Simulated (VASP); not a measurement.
# Al2Cu (Fm-3m) in VASP: further runs

Runs on Al2Cu. Level: r2SCAN. Tasks: electric field gradients.

Everything below comes from runs of VASP 6.6.1. Logs are shortened: lines on timing, memory, paths and dates and some standing lists are left out, and cuts for length are marked.

### Step 1. The cell of the first run

It takes space group Fm-3m (No. 225, cubic). The conventional cell has a = 5.729 Å, b = 5.729 Å, c = 5.729 Å, α = 90.00°, β = 90.00°, γ = 90.00°. Al (site symmetry -43m) has 4 Cu at 2.48 Å and 6 Al at 2.86 Å within 3.3 Å. Within 3.3 Å of Cu (site symmetry m-3m) lie 8 Al at 2.48 Å.

### Step 2. Electric field gradients, r2SCAN (15.67 Å³/atom)

File POSCAR:

```
Al2Cu
1.0
   -2.0255537738      2.0255537738      2.8645766915
    2.0255537738     -2.0255537738      2.8645766915
    2.0255537738      2.0255537738     -2.8645766915
Al Cu
2 1
Direct
    0.7500000000      0.2500000000      0.5000000000
    0.2500000000      0.7500000000      0.5000000000
    0.5000000000      0.5000000000      0.0000000000
```

File INCAR.step1:

```
SYSTEM = Al2Cu
ALGO = Normal ; EDIFF = 1E-5
ENCUT = 580 ; GGA = PE
GGA_COMPAT = .False. ; ISMEAR = -1
LASPH = .True. ; LCHARG = .False.
LREAL = .False. ; LWAVE = .True.
NBANDS = 16 ; NELM = 120
PREC = Accurate ; SIGMA = 0.05
```

File INCAR.step2:

```
SYSTEM = Al2Cu
ALGO = Normal ; EDIFF = 1E-8
ENCUT = 580 ; GGA_COMPAT = .False.
ISIF = 2 ; ISMEAR = -1
ISTART = 1 ; LASPH = .True.
LCHARG = .False. ; LEFG = .True.
LMIXTAU = .True. ; LREAL = .False.
LWAVE = .False. ; METAGGA = R2SCAN
NBANDS = 16 ; NELM = 120
PREC = Accurate ; SIGMA = 0.05
```

File KPOINTS:

```
k-points
0
Gamma
  13 13 13
  0 0 0
```

Potentials or basis: VASP PAW PBE potentials, release 64 (Al, Cu).

On the command line:

```console
cat potpaw_PBE.64/Al/POTCAR potpaw_PBE.64/Cu/POTCAR > POTCAR
cp INCAR.step1 INCAR
mpirun -np 1 vasp_std > vasp.out
cp INCAR.step2 INCAR
mpirun -np 1 vasp_std > vasp.out
```

OUTCAR:

```text
SYSTEM = Al2Cu
   EDIFF = 1E-8
   ENCUT = 580
   ISIF = 2
   ISMEAR = -1
   ISTART = 1
   LASPH = .True.
   LREAL = .False.
   METAGGA = R2SCAN
   NELM = 120
   PREC = Accurate

 ion  position               nearest neighbor table
   1  0.750  0.250  0.500-   3 2.48   3 2.48   3 2.48   3 2.48   2 2.86   2 2.86   2 2.86   2 2.86
                             2 2.86   2 2.86
   2  0.250  0.750  0.500-   3 2.48   3 2.48   3 2.48   3 2.48   1 2.86   1 2.86   1 2.86   1 2.86
                             1 2.86   1 2.86
   3  0.500  0.500  0.000-   2 2.48   1 2.48   2 2.48   1 2.48   1 2.48   2 2.48   1 2.48   2 2.48

  LATTYP: Found a face centered cubic cell.
 ALAT       =     5.7291423097

  Lattice vectors:

 A1 = (   2.0255537738,  -2.0255537738,  -2.8645766915)
 A2 = (   2.0255537738,   2.0255537738,  -2.8645766915)
 A3 = (   4.0511075476,   0.0000000000,   0.0000000000)

Analysis of symmetry for initial positions (statically):
=====================================================================
 Subroutine PRICEL returns:
 Original cell was already a primitive cell.

 Routine SETGRP: Setting up the symmetry group for a
 face centered cubic supercell.

 Subroutine GETGRP returns: Found 48 space group operations
 (whereof 48 operations were pure point group operations)
 out of a pool of 48 trial point group operations.

The static configuration has the point symmetry O_h .

Analysis of symmetry for dynamics (positions and initial velocities):
=====================================================================
 Subroutine PRICEL returns:
 Original cell was already a primitive cell.

 Routine SETGRP: Setting up the symmetry group for a
 face centered cubic supercell.

 Subroutine GETGRP returns: Found 48 space group operations
 (whereof 48 operations were pure point group operations)
 out of a pool of 48 trial point group operations.

The dynamic configuration has the point symmetry O_h .

 Subroutine INISYM returns: Found 48 space group operations
 (whereof 48 operations are pure point group operations),
 and found     1 'primitive' translations

----------------------------------------------------------------------------------------

                                     Primitive cell

  volume of cell :      47.0119

  direct lattice vectors                    reciprocal lattice vectors
    -2.025553774  2.025553774  2.864576691     0.000000000  0.246846076  0.174545859
     2.025553774 -2.025553774  2.864576691     0.246846076  0.000000000  0.174545859
     2.025553774  2.025553774 -2.864576691     0.246846076  0.246846076  0.000000000

  length of vectors
     4.051115378  4.051115378  4.051115378     0.302323076  0.302323076  0.349093068

  position of ions in fractional coordinates (direct lattice)
     0.750000000  0.250000000  0.500000000
     0.250000000  0.750000000  0.500000000
     0.500000000  0.500000000  0.000000000

  ion indices of the primitive-cell ions
   primitive index   ion index
                 1           1
                 2           2
                 3           3

----------------------------------------------------------------------------------------

 KPOINTS: k-points

Automatic generation of k-mesh.
 Grid dimensions read from file:
 generate k-points for:   13   13   13

 Generating k-lattice:

  Cartesian coordinates                     Fractional coordinates (reciprocal lattice)
     0.000000000  0.018988160  0.013426605     0.076923077  0.000000000  0.000000000
     0.018988160  0.000000000  0.013426605     0.000000000  0.076923077  0.000000000
     0.018988160  0.018988160  0.000000000     0.000000000  0.000000000  0.076923077

  Length of vectors
     0.023255621  0.023255621  0.026853313

  Shift w.r.t. Gamma in fractional coordinates (k-lattice)
     0.000000000  0.000000000  0.000000000

 Subroutine IBZKPT returns following result:
 ===========================================

 Found     84 irreducible k-points:

 Following reciprocal coordinates:
            Coordinates               Weight
  0.000000  0.000000  0.000000      1.000000
  0.076923 -0.000000  0.000000      8.000000
  0.153846  0.000000 -0.000000      8.000000
  0.230769  0.000000  0.000000      8.000000
  0.307692  0.000000 -0.000000      8.000000
  0.384615  0.000000  0.000000      8.000000
[... 16 lines left out ...]
  0.384615  0.153846  0.000000     24.000000
  0.461538  0.153846  0.000000     24.000000
 [... further k-points ...]
   k-points           NKPTS =     84   k-points in BZ     NKDIM =     84   number of bands    NBANDS=     16
   number of dos      NEDOS =    301   number of ions     NIONS =      3
   total plane-waves  NPLWV =  32768
   dimension x,y,z NGX =    32 NGY =   32 NGZ =   32
   dimension x,y,z NGXF=    64 NGYF=   64 NGZF=   64
   ions per type =               2   1
   NGX,Y,Z   is equivalent  to a cutoff of  13.13, 13.13, 13.13 a.u.
   NGXF,Y,Z  is equivalent  to a cutoff of  26.26, 26.26, 26.26 a.u.
 SYSTEM =  Al2Cu
   PREC   = accura    normal or accurate (medium, high low for compatibility)
   ISTART =      1    job   : 0-new  1-cont  2-samecut
   ICHARG =      0    charge: 1-file 2-atom 10-const
   ISPIN  =      1    spin polarized calculation?
   LNONCOLLINEAR =      F non collinear calculations
   LSORBIT =      F    spin-orbit coupling
   LASPH  =      T    aspherical Exc in radial PAW
   ENCUT  =  580.0 eV  42.63 Ry    6.53 a.u.   7.96  7.96  7.96*2*pi/ulx,y,z
   NELM   =    120;   NELMIN=  2; NELMDL=  0     # of ELM steps
   EDIFF  = 0.1E-07   stopping-criterion for ELM
   LREAL  =      F    real-space projection
   EDIFFG = 0.1E-06   stopping-criterion for IOM
   NSW    =      0    number of steps for IOM
   IBRION =     -1    ionic relax: 0-MD 1-quasi-New 2-CG
   NFREE  =      0    steps in history (QN), initial steepest desc. (CG)
   ISIF   =      2    stress and relaxation
   ISYM   =      2    0-nonsym 1-usesym 2-fastsym
   POTIM  = 0.5000    time-step for ionic-motion
   TEBEG  =    0.0;   TEEND  =   0.0 temperature during run
   PSTRESS=    0.0 pullay stress
   NELECT =      17.0000    total number of electrons
   NUPDOWN=      -1.0000    fix difference up-down
   EMIN   =  10.00;   EMAX   =-10.00  energy-range for DOS
   EFERMI =   0.00;   METHOD = LEGACY
   ISMEAR =    -1;   SIGMA  =   0.05  broadening in eV -4-tet -1-fermi 0-gaus
   EFERMI_NEDOS =   21; number of points for ismear=-14 and -15
   IALGO  =     38    algorithm
   IMIX   =      4    mixing-type and parameters
     AMIX     =   0.40;   BMIX     =  1.00
     AMIX_MAG =   1.60;   BMIX_MAG =  1.00
  volume/ion in A,a.u.               =      15.67       105.75
  Fermi-wavevector in a.u.,A,eV,Ry     =   1.166331  2.204046 18.508385  1.360328
  Thomas-Fermi vector in A             =   2.302845
   LORBIT       =      0    0 simple, 1 ext, 2 COOP (PROOUT), +10 PAW based schemes
   METAGGA = R2SCAN    functional components
   LHFCALC =     F    Hartree Fock is set to
   AEXX    =    0.0000 exact exchange contribution
   IVDW    =     0    specifies the selected vdW correction
   LEPSILON=     F    determine dielectric tensor
   LRPA    =     F    only Hartree local field effects (RPA)
 non-spin polarized calculation
  energy-cutoff  :      580.00
  volume of cell :       47.01
 maximum number of plane-waves:      1504
   NGX = 15   NGY = 15   NGZ = 15

 number of electron      17.0000014 magnetization

 Free energy of the ion-electron system (eV)
  ---------------------------------------------------
  ext. energy  EPLUGINS =         0.00000000
  ---------------------------------------------------
  free energy    TOTEN  =       -24.91830664 eV

  energy without entropy =      -24.91190545  energy(sigma->0) =      -24.91510604

 E-fermi :   7.0632     XC(G=0): -11.2392

 val. band max:        7.0367778712   @ k =   0.4615   0.0769   0.0000
 cond. band min:       7.1152910196   @ k =   0.3077   0.2308   0.0000
 fundamental gap:      0.0785131485
 Fermi energy:         7.0631557140

 k-point     1 :       0.0000    0.0000    0.0000
  band No.  band energies     occupation
      1      -3.7386      2.00000
      2       2.3121      2.00000
      3       2.3121      2.00000
      4       2.3121      2.00000
      5       2.8821      2.00000
      6       2.8821      2.00000
[... 433 lines left out ...]
      3       2.3894      2.00000
      4       2.5359      2.00000
      5       2.8873      2.00000
      6       2.9492      2.00000
[... 8 lines left out ...]
     15      16.9062      0.00000
     16      18.1455      0.00000

 [... further k-points ...]

------------------------ aborting loop because EDIFF is reached ----------------------------------------

  FORCE on cell =-STRESS in cart. coord.  units (eV):
  Direction    XX          YY          ZZ          XY          YZ          ZX
  --------------------------------------------------------------------------------------
  -------------------------------------------------------------------------------------
  Total        0.0622145      0.0622145      0.0622149      0.0000000     -0.0000000      0.0000000
  in kB        2.1202837      2.1202837      2.1203001      0.0000000     -0.0000000      0.0000000
  external PRESSURE =       2.1202892 kB  Pullay stress =       0.0000000 kB

 VOLUME and BASIS-vectors are now :
 -----------------------------------------------------------------------------
  energy-cutoff  :      580.00
  volume of cell :       47.01
      direct lattice vectors                 reciprocal lattice vectors
    -2.025553774  2.025553774  2.864576691     0.000000000  0.246846076  0.174545859
     2.025553774 -2.025553774  2.864576691     0.246846076  0.000000000  0.174545859
     2.025553774  2.025553774 -2.864576691     0.246846076  0.246846076  0.000000000

 POSITION                                       TOTAL-FORCE (eV/Angst)
 -----------------------------------------------------------------------------------
      0.00000      2.02555      1.43229         0.000000     -0.000000     -0.000000
      2.02555      0.00000      1.43229        -0.000000      0.000000      0.000000
      0.00000      0.00000      2.86458         0.000000     -0.000000      0.000000
 -----------------------------------------------------------------------------------
    total drift:                               -0.000000      0.000000     -0.000000

  FREE ENERGIE OF THE ION-ELECTRON SYSTEM (eV)
  ---------------------------------------------------
  free  energy   TOTEN  =       -24.9183066400 eV

  energy  without entropy=      -24.9119054482  energy(sigma->0) =      -24.91510604

 Electric field gradients (V/A^2)
---------------------------------------------------------------------
 ion       V_xx      V_yy      V_zz      V_xy      V_xz      V_yz
---------------------------------------------------------------------
   1       0.000     0.000    -0.001     0.000     0.000     0.000
   2       0.000     0.000    -0.001     0.000     0.000     0.000
   3       0.007     0.007    -0.013    -0.001    -0.002    -0.002
---------------------------------------------------------------------

 Electric field gradients after diagonalization (V/A^2)
 (convention: |V_zz| > |V_xx| > |V_yy|)
----------------------------------------------------------------------
 ion       V_xx      V_yy      V_zz     asymmetry (V_yy - V_xx)/ V_zz
----------------------------------------------------------------------
   1       0.000     0.000    -0.001       0.026
   2       0.000     0.000    -0.001       0.026
   3       0.008     0.006    -0.014       0.121
----------------------------------------------------------------------

           NMR quadrupolar parameters

 Cq : quadrupolar parameter    Cq=e*Q*V_zz/h
 eta: asymmetry parameters     (V_yy - V_xx)/ V_zz
 Q  : nuclear electric quadrupole moment in mb (millibarn)
----------------------------------------------------------------------
 ion       Cq(MHz)       eta       Q (mb)
----------------------------------------------------------------------
   1      -0.000       0.026       1.000
   2      -0.000       0.026       1.000
   3      -0.000       0.121       1.000
----------------------------------------------------------------------
```

Wall time 8 min (1 thread of Oxide Virtual Turin-like, shared host); peak memory 0.2 GiB.

What came out:

```yaml
Free_energy: -24.9183 eV
Pressure: 0.2 GPa
Band_gap_on_the_k_mesh: zero (an odd number of electrons rules out a gap without spin polarisation)
Largest_electric_field_gradient_by_atom: under 0.05 V/Å² on every atom
```

Caveat: the PAW data sets were made with another functional, which shifts forces and pressure a little.

### Step 3. Electric field gradients, r2SCAN (15.67 Å³/atom)

POSCAR is that of step 2.

File INCAR.step1:

```
PREC     = Accurate       # precision mode
ENCUT    = 580            # plane-wave cutoff, eV
ISMEAR   = -1             # smearing method
SIGMA    = 0.05           # smearing width, eV
LREAL    = F              # projectors in reciprocal space
LASPH    = T              # aspherical terms in the spheres
NELM     = 120            # most SCF steps
NBANDS   = 16             # bands
GGA      = PE             # functional
ALGO     = Normal         # electronic algorithm
EDIFF    = 1E-5           # SCF threshold, eV
LWAVE    = T              # write WAVECAR
LCHARG   = F              # write CHGCAR
GGA_COMPAT= F
```

File INCAR.step2:

```
PREC     = Accurate       # precision mode
ENCUT    = 580            # plane-wave cutoff, eV
EDIFF    = 1E-8           # SCF threshold, eV
ISMEAR   = -1             # smearing method
SIGMA    = 0.05           # smearing width, eV
LREAL    = F              # projectors in reciprocal space
LASPH    = T              # aspherical terms in the spheres
NELM     = 120            # most SCF steps
ALGO     = Normal         # electronic algorithm
ISIF     = 2              # what is computed and relaxed
LWAVE    = F              # write WAVECAR
LCHARG   = F              # write CHGCAR
METAGGA  = R2SCAN         # meta-GGA
LMIXTAU  = T            
LEFG     = T            
NBANDS   = 16             # bands
ISTART   = 1            
GGA_COMPAT= F
```

File KPOINTS:

```
regular mesh
0
Gamma
  13 13 13
```

Potentials or basis: VASP PAW PBE potentials, release 64 (Al, Cu).

On the command line:

```console
cat potpaw_PBE.64/Al/POTCAR potpaw_PBE.64/Cu/POTCAR > POTCAR
cp INCAR.step1 INCAR
mpirun -np 1 vasp_std > vasp.out
cp INCAR.step2 INCAR
mpirun -np 1 vasp_std > vasp.out
```

OUTCAR:

```text
PREC = Accurate
   ENCUT = 580
   EDIFF = 1E-8
   ISMEAR = -1
   LREAL = F
   LASPH = T
   NELM = 120
   ISIF = 2
   METAGGA = R2SCAN
   ISTART = 1

 ion  position               nearest neighbor table
   1  0.750  0.250  0.500-   3 2.48   3 2.48   3 2.48   3 2.48   2 2.86   2 2.86   2 2.86   2 2.86
                             2 2.86   2 2.86
   2  0.250  0.750  0.500-   3 2.48   3 2.48   3 2.48   3 2.48   1 2.86   1 2.86   1 2.86   1 2.86
                             1 2.86   1 2.86
   3  0.500  0.500  0.000-   2 2.48   1 2.48   2 2.48   1 2.48   1 2.48   2 2.48   1 2.48   2 2.48

  LATTYP: Found a face centered cubic cell.
 ALAT       =     5.7291423097

  Lattice vectors:

 A1 = (   2.0255537738,  -2.0255537738,  -2.8645766915)
 A2 = (   2.0255537738,   2.0255537738,  -2.8645766915)
 A3 = (   4.0511075476,   0.0000000000,   0.0000000000)

Analysis of symmetry for initial positions (statically):
=====================================================================
[... 656 lines left out ...]

 POSITION                                       TOTAL-FORCE (eV/Angst)
 -----------------------------------------------------------------------------------
      0.00000      2.02555      1.43229         0.000000     -0.000000     -0.000000
      2.02555      0.00000      1.43229        -0.000000      0.000000      0.000000
      0.00000      0.00000      2.86458         0.000000     -0.000000      0.000000
 -----------------------------------------------------------------------------------
    total drift:                               -0.000000      0.000000     -0.000000

  FREE ENERGIE OF THE ION-ELECTRON SYSTEM (eV)
  ---------------------------------------------------
  free  energy   TOTEN  =       -24.9183066400 eV

  energy  without entropy=      -24.9119054482  energy(sigma->0) =      -24.91510604

 Electric field gradients (V/A^2)
---------------------------------------------------------------------
 ion       V_xx      V_yy      V_zz      V_xy      V_xz      V_yz
---------------------------------------------------------------------
   1       0.000     0.000    -0.001     0.000     0.000     0.000
   2       0.000     0.000    -0.001     0.000     0.000     0.000
   3       0.007     0.007    -0.013    -0.001    -0.002    -0.002
---------------------------------------------------------------------

 Electric field gradients after diagonalization (V/A^2)
 (convention: |V_zz| > |V_xx| > |V_yy|)
----------------------------------------------------------------------
 ion       V_xx      V_yy      V_zz     asymmetry (V_yy - V_xx)/ V_zz
----------------------------------------------------------------------
   1       0.000     0.000    -0.001       0.026
   2       0.000     0.000    -0.001       0.026
   3       0.008     0.006    -0.014       0.121
----------------------------------------------------------------------

           NMR quadrupolar parameters

 Cq : quadrupolar parameter    Cq=e*Q*V_zz/h
 eta: asymmetry parameters     (V_yy - V_xx)/ V_zz
 Q  : nuclear electric quadrupole moment in mb (millibarn)
----------------------------------------------------------------------
 ion       Cq(MHz)       eta       Q (mb)
----------------------------------------------------------------------
   1      -0.000       0.026       1.000
   2      -0.000       0.026       1.000
   3      -0.000       0.121       1.000
----------------------------------------------------------------------
```

OSZICAR.step1:

```text
N       E                     dE             d eps       ncg     rms          rms(c)
DAV:   1     0.645452285142E+02    0.64545E+02   -0.73137E+03  2712   0.122E+03
DAV:   2    -0.111534186655E+02   -0.75699E+02   -0.67038E+02  2832   0.210E+02
DAV:   3    -0.140541757776E+02   -0.29008E+01   -0.28084E+01  3648   0.458E+01
DAV:   4    -0.141138505096E+02   -0.59675E-01   -0.59651E-01  3088   0.555E+00
DAV:   5    -0.141171892564E+02   -0.33387E-02   -0.33387E-02  4288   0.151E+00    0.152E+01
DAV:   6    -0.164641571226E+02   -0.23470E+01   -0.44917E+01  3096   0.221E+02    0.124E+01
DAV:   7    -0.119160419929E+02    0.45481E+01   -0.11277E+01  3360   0.787E+01    0.245E+00
DAV:   8    -0.117688862825E+02    0.14716E+00   -0.11366E+00  3896   0.297E+01    0.170E+00
DAV:   9    -0.117387306507E+02    0.30156E-01   -0.12457E-01  4064   0.801E+00    0.304E-01
DAV:  10    -0.117404729553E+02   -0.17423E-02   -0.27549E-03  4328   0.117E+00    0.377E-01
DAV:  11    -0.117377271211E+02    0.27458E-02   -0.83119E-03  3496   0.316E+00    0.461E-02
DAV:  12    -0.117377613485E+02   -0.34227E-04   -0.46490E-04  2960   0.166E-01    0.448E-02
DAV:  13    -0.117377275326E+02    0.33816E-04   -0.65800E-05  3240   0.252E-01    0.109E-02
DAV:  14    -0.117377251892E+02    0.23434E-05   -0.52397E-06  1616   0.608E-02
   1 F= -.11737725E+02 E0= -.11734499E+02  d E =-.645251E-02
```

It took 10 min on 1 thread of Oxide Virtual Turin-like, shared host; peak memory 0.2 GiB.

Results:

```yaml
Free_energy: -24.9183 eV
Pressure: 0.2 GPa
Band_gap_on_the_k_mesh: zero (an odd number of electrons rules out a gap without spin polarisation)
Largest_electric_field_gradient_by_atom: under 0.05 V/Å² on every atom
```

Caveat: the PAW data sets were made with another functional, which shifts forces and pressure a little.

The gap in the log of VASP goes by the Fermi energy; the results here count the filled bands.